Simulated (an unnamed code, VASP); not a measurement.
# In3GaP4 in VASP and in the unnamed code

```xyz
8
Lattice="5.8476 0.0000 0.0002 0.0000 5.8470 -0.0002 0.0002 -0.0001 5.8475" Properties=species:S:1:pos:R:3 pbc="T T T"
In    2.9239    0.0000    2.9239
In    2.9237    2.9235    0.0001
In    0.0002    2.9235    2.9236
Ga   -0.0001    0.0000    0.0000
P     1.3975    4.4497    4.4502
P     1.3974    1.3970    1.3973
P     4.4503    4.4498    1.3973
P     4.4505    1.3972    4.4502
```

Change from the starting cell: cell x1, atoms moved at random (sigma 0.15 Å) and cell strained at random (1.5 %), then relaxed without symmetry.

Alike in both runs: functional PBE; k mesh 2 × 2 × 2; occupations gaussian, width 0.1 eV; no spin polarisation.

The unnamed code relaxed the structure, and its values are those at the end. VASP's run is a single point on that final structure, the one shown.

```csv
,VASP,unnamed code
version,VASP 6.6.1,unnamed code
potentials or method,"VASP PAW PBE potentials, release 64 (In_d, Ga_d, P)","scalar-relativistic, plane waves, PAW"
plane-wave cutoff (eV),520,420
valence electrons in the cell,72,72
```

The unnamed code gave:

```
gap on the k mesh at the Fermi level (eV) : 0.60
least direct gap on the mesh (eV)         : 0.60
pressure (GPa)                            : 0.0
```

Task: Which values does VASP return?

Result: gap on the k mesh at the Fermi level (eV): 0.59; least direct gap on the mesh (eV): 0.59; pressure (GPa): 0.0.

With one functional, cell and mesh, what is left measures potentials, basis and numerics.

The k mesh is coarse, so the values compare programs but aren't converged.

Time and hardware:

|  | VASP | unnamed code |
| --- | --- | --- |
| wall time | not given | 8.4 s |
| run on | 1 core | 4 threads |
| processor | Intel Xeon 6975P-C (Granite Rapids) | Arm Neoverse V2 |
| launch command | `mpirun -np 1 vasp_std > vasp.out` | `dft run input.yaml --threads 4 --pin off --max-ram 8192MiB --backend cpu --events-out ev --progress --plain --runs-dir out` |

Each time is that of a single run on a shared host, so it is rough. The unnamed code's time covers its whole relaxation, of 7 steps. The unnamed code was a development build. These times show the scale of the cost.
